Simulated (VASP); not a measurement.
# MgAl35N36 (a cell with a defect) in VASP: a series of runs, part 3 of 3

VASP 6.6.1. The steps go on from the part before.

## 6. Single point, PBE

Input file INCAR:

```
PREC = Accurate ; ENCUT = 520
EDIFF = 1E-6 ; ISMEAR = -1
SIGMA = 0.01 ; LREAL = Auto
LASPH = True ; NELM = 80
ALGO = Normal ; ISIF = 2
LWAVE = False ; LCHARG = True
GGA = PE ; LELF = True
LVHAR = True ; NELECT = 286.0
NBANDS = 186
```

Input file KPOINTS:

```
Automatic mesh
0
Gamma
  1 1 1
  0.25 0.25 0.25
```

Input file POSCAR:

```
MgAl35N36
1.0
    9.3892708692      0.0000000866      0.0000000000
   -4.6946355096      8.1313470524      0.0000000000
    0.0000000000      0.0000000000     10.0348065929
Al N Mg
35 36 1
Direct
    0.2217572387      0.1107052630      0.2496207374
    0.1093193718      0.2212619490      0.4996570106
    0.2215872758      0.1107199282      0.7497899202
    0.1099256871      0.2201871161      0.9995458372
    0.2191149251      0.4423381941      0.2493291073
    0.1100910560      0.5554193197      0.4999997872
    0.2192083855      0.4428691689      0.7502640076
    0.1099260020      0.5559764401      0.9992181216
    0.2215884414      0.7775062090      0.2496634243
    0.1106542747      0.8890262967      0.4995169630
    0.2215874847      0.7778587931      0.7496345105
    0.1107200274      0.8887965648      0.9999370337
    0.5558409184      0.1107962189      0.2496397260
    0.4436851405      0.2199251837      0.5005647150
    0.5559126263      0.1113562205      0.7499009009
    0.4430151570      0.2199418066      0.9993345745
    0.5559300332      0.4424896673      0.2483517240
    0.5564796154      0.4427815892      0.7508183912
    0.4438903397      0.5550998766      0.9995298453
    0.5560705892      0.7787265017      0.2488669946
    0.4438693491      0.8897366278      0.4999697778
    0.5568052729      0.7803917872      0.7509186936
    0.4434167565      0.8892495122      0.9994453595
    0.8886611039      0.1111319636      0.2500846132
    0.7779233674      0.2220960672      0.4994747018
    0.8886045354      0.1115639085      0.7497991899
    0.7776061339      0.2220210142      1.0001443304
    0.8882746248      0.4437342144      0.2494867722
    0.7794443434      0.5563146299      0.5002910949
    0.8883488735      0.4438979611      0.7498467706
    0.7787129314      0.5559701384      0.9994767917
    0.8888938705      0.7778304545      0.2497677422
    0.7790481236      0.8911261634      0.4999768256
    0.8888015742      0.7780782957      0.7497104440
    0.7787658033      0.8897783488      0.9995465057
    0.2218848698      0.1112773089      0.4407154713
    0.1105429855      0.2206257396      0.1893342158
    0.2214663646      0.1106385796      0.9400852122
    0.1108399452      0.2218165107      0.6909617733
    0.2063895854      0.4366862432      0.4370045662
    0.1108222334      0.5558634936      0.1896026217
    0.2210916643      0.4440520067      0.9425174015
    0.1109430611      0.5556892805      0.6912026205
    0.2216988969      0.7780767699      0.4409721901
    0.1111614734      0.8885645782      0.1904963032
    0.2217137353      0.7781499449      0.9404176402
    0.1110245281      0.8887380642      0.6903070946
    0.5553879068      0.1112482263      0.4402914085
    0.4437297034      0.2204630112      0.1894991954
    0.5555037283      0.1112606851      0.9404186906
    0.4442467397      0.2216206065      0.6913444098
    0.5639687086      0.4358657092      0.4368622677
    0.4440628475      0.5545538746      0.1922326215
    0.5554390784      0.4439656366      0.9429435637
    0.4449897888      0.5557864698      0.7062078899
    0.5634071151      0.7941876967      0.4373388915
    0.4438909093      0.8886112325      0.1900489514
    0.5554144703      0.7784675526      0.9431818640
    0.4444727647      0.8890625752      0.6912737642
    0.8886857842      0.1115576108      0.4402371107
    0.7777872866      0.2218311909      0.1905275637
    0.8882460671      0.1113545618      0.9401271003
    0.7777728639      0.2222187075      0.6901723089
    0.8888723082      0.4447412565      0.4401033684
    0.7788367281      0.5558759267      0.1899440446
    0.8883448486      0.4442384139      0.9403010907
    0.7781885560      0.5555685432      0.6913003943
    0.8884717710      0.7781461364      0.4408054402
    0.7786256674      0.8887906373      0.1899764981
    0.8886458733      0.7780087072      0.9405413426
    0.7782334666      0.8892493174      0.6913018628
    0.4436938306      0.5551124049      0.4961745365
```

Potentials or basis: VASP PAW PBE potentials, release 64 (Al, N, Mg).

Command:

```
> cat potpaw_PBE.64/Al/POTCAR potpaw_PBE.64/N/POTCAR potpaw_PBE.64/Mg/POTCAR > POTCAR
> mpirun -np 1 vasp_std > vasp.out
```

It took 55 min on 1 thread of Intel Xeon Platinum 8259CL at 2.50GHz (Skylake/Cascade Lake), shared host; peak memory 1.1 GiB.

Results (log left out):

* Free energy: -537.1455 eV
* Largest force: 0.136 eV/Å

Forces on the atoms (eV/Å):
```
Al   0.067 -0.031  0.007
Al   0.067 -0.024  0.062
Al   0.038 -0.015 -0.030
Al  -0.050  0.071 -0.058
Al   0.067  0.072 -0.088
Al  -0.087  0.051  0.006
Al   0.056  0.035  0.037
Al   0.004  0.033  0.014
Al   0.060  0.001  0.007
Al  -0.004  0.008  0.004
Al   0.068  0.014  0.012
Al  -0.020 -0.009 -0.001
Al   0.004  0.000  0.019
Al  -0.004  0.104 -0.046
Al   0.029 -0.026  0.005
Al  -0.003  0.073 -0.006
Al   0.061  0.028  0.042
Al   0.059  0.024 -0.009
Al  -0.019  0.021 -0.004
Al   0.016  0.027  0.010
Al  -0.028  0.065  0.036
Al   0.016  0.015 -0.014
Al  -0.038  0.048  0.023
Al  -0.017 -0.034 -0.070
Al  -0.112  0.077  0.012
Al   0.013 -0.017  0.006
Al  -0.044  0.034 -0.004
Al   0.056  0.013  0.031
Al  -0.004 -0.062 -0.012
Al   0.042  0.009 -0.004
Al   0.001  0.035  0.005
Al   0.045 -0.035 -0.016
Al   0.017 -0.084  0.037
Al   0.055 -0.028  0.022
Al   0.017 -0.004  0.005
N   -0.010 -0.023  0.001
N   -0.042  0.010  0.067
N    0.030 -0.028  0.026
N   -0.039  0.001 -0.022
N   -0.038 -0.041  0.005
N   -0.050 -0.017  0.011
N    0.021 -0.049  0.013
N   -0.042 -0.020 -0.016
N    0.037 -0.046 -0.022
N   -0.066  0.021  0.000
N    0.018 -0.043 -0.012
N   -0.059  0.021  0.000
N    0.049 -0.051 -0.010
N   -0.056 -0.006  0.012
N    0.045 -0.045 -0.012
N   -0.044 -0.005  0.010
N   -0.032 -0.034  0.023
N   -0.065  0.011  0.001
N    0.025 -0.055  0.003
N   -0.073 -0.042 -0.005
N    0.033 -0.039 -0.041
N   -0.060  0.000 -0.023
N    0.041 -0.036 -0.022
N   -0.057  0.000  0.000
N    0.043 -0.020 -0.012
N   -0.020  0.007  0.007
N    0.051 -0.025  0.019
N   -0.022  0.004 -0.002
N    0.028 -0.036  0.014
N   -0.071  0.016 -0.034
N    0.018 -0.041  0.000
N   -0.050  0.018  0.005
N    0.021  0.022  0.011
N   -0.050  0.036  0.000
N    0.026 -0.017 -0.016
N   -0.052  0.029 -0.024
Mg   0.085  0.032  0.009
```

Levels at points of the mesh, in eV from the Fermi level:
| k point | band 139 | band 140 | band 141 | band 142 | band 143 | band 144 | band 145 | band 146 | band 147 | band 148 |
| --- | --- | --- | --- | --- | --- | --- | --- | --- | --- | --- |
| (0.25, 0.25, 0.25) | -0.32 | -0.27 | -0.18 | -0.11 | -0.02 | 0.03 | 5.46 | 5.46 | 5.52 | 5.78 |

Caveat: the cell carries a net charge on a neutralising background, which shifts energy and pressure; the cell is charged against a uniform background, so pressure and absolute levels hang on convention.
